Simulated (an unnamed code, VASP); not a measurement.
**CdS: VASP beside the unnamed code**

```
Cd S
1.0
     6.27714    0.00000    0.00000
    -3.13857    5.43616    0.00000
     0.00000    0.00000    3.70190
Cd S
3 3
Cartesian
  3.9085 0.0000 2.4679
  -1.9542 3.3848 1.2340
  1.1843 2.0513 0.0000
  2.3687 0.0000 0.6170
  -1.1843 2.0513 3.0849
  1.9542 3.3848 1.8509
```

Alike in both runs: task relaxation of cell and atoms; functional PBE; k mesh 3 × 3 × 6; occupations gaussian, width 0.1 eV; no spin polarisation.

|  | VASP | unnamed code |
| --- | --- | --- |
| version | VASP 6.6.1 | unnamed code |
| potentials or method | VASP PAW PBE potentials, release 64 (Cd, S), cutoff 600 eV | scalar-relativistic, plane waves, PAW |
| valence electrons in the cell | 54 | 78 |

|  | VASP | unnamed code | unnamed code less VASP |
| --- | --- | --- | --- |
| gap on the k mesh at the Fermi level, each at its own relaxed structure (eV) | 0.96 | 0.97 | +0.008 |
| relaxed volume (Å³/atom) | 25.32 | 25.27 | -0.054 |
| relaxed length of the cell vector where the two differ most in proportion (Å) | 4.016 | 4.008 | -0.0074 |

VASP's potentials hold 54 valence electrons a cell and the unnamed code's 78, so a difference there can come from the potentials and not from the codes.

Noted on VASP's run: the volume moved by over 15 %.

Time and hardware:

|  | VASP | unnamed code |
| --- | --- | --- |
| wall time | not given | 75 s |
| run on | 1 core | 1 thread |
| processor | AMD EPYC 7R13 (Zen 3) | Arm Neoverse N1 |
| launch command | `mpirun -np 1 vasp_std > vasp.out` | `dft run input.yaml --threads 1 --pin off --max-ram 2560MiB --backend cpu --events-out ev --progress --plain --runs-dir out` |

Each time is that of a single run on a host shared with other jobs, which can slow it. The unnamed code's time covers its whole relaxation, of 5 steps. The unnamed code was a development build. These times show the scale of the cost.
